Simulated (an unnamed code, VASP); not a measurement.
## ZnO in VASP and in the unnamed code

```xyz
4
Lattice="3.1871 0.0000 0.0000 -1.5936 2.7601 0.0000 0.0000 0.0000 5.1525" Properties=species:S:1:pos:R:3 pbc="T T T"
Zn    0.0000    1.8401    2.5777
Zn    1.5936    0.9200    0.0015
O     1.5936    0.9200    1.9514
O     0.0000    1.8401    4.5276
```

Alike in both runs: functional LDA; k mesh 21 × 21 × 12; occupations gaussian, width 0.02 eV; no spin polarisation.

The unnamed code relaxed the structure, and its values are those at the end. VASP's run is a single point on that final structure, the one shown.

```csv
,VASP,unnamed code
version,VASP 6.6.1,unnamed code
potentials or method,"VASP PAW LDA potentials, release 64 (Zn, O)","scalar-relativistic, plane waves, PAW"
plane-wave cutoff (eV),520,420
valence electrons in the cell,36,36
```

```tsv
	VASP	unnamed code	unnamed code less VASP
gap on the k mesh at the Fermi level (eV)	0.81	0.80	-0.008
least direct gap on the mesh (eV)	0.81	0.80	-0.008
pressure (GPa)	1.1	0.0	-1.14
```

LDA's correlation is that of Perdew and Zunger in VASP and of Perdew and Wang (1992) in the unnamed code.

Time and hardware:

|  | VASP | unnamed code |
| --- | --- | --- |
| wall time | not given | 133 s |
| run on | 1 core | 4 threads |
| processor | Intel Xeon Platinum 8375C (Ice Lake) | Arm Neoverse N1 |
| launch command | `mpirun -np 1 vasp_std > vasp.out` | `dft run input.yaml --threads 4 --pin off --max-ram 14336MiB --backend cpu --events-out ev --progress --plain --runs-dir out` |

Each run was timed once on a host shared with other jobs, which can slow it. The unnamed code's time covers its whole relaxation, of 8 steps. The unnamed code was a development build. These times show the scale of the cost.
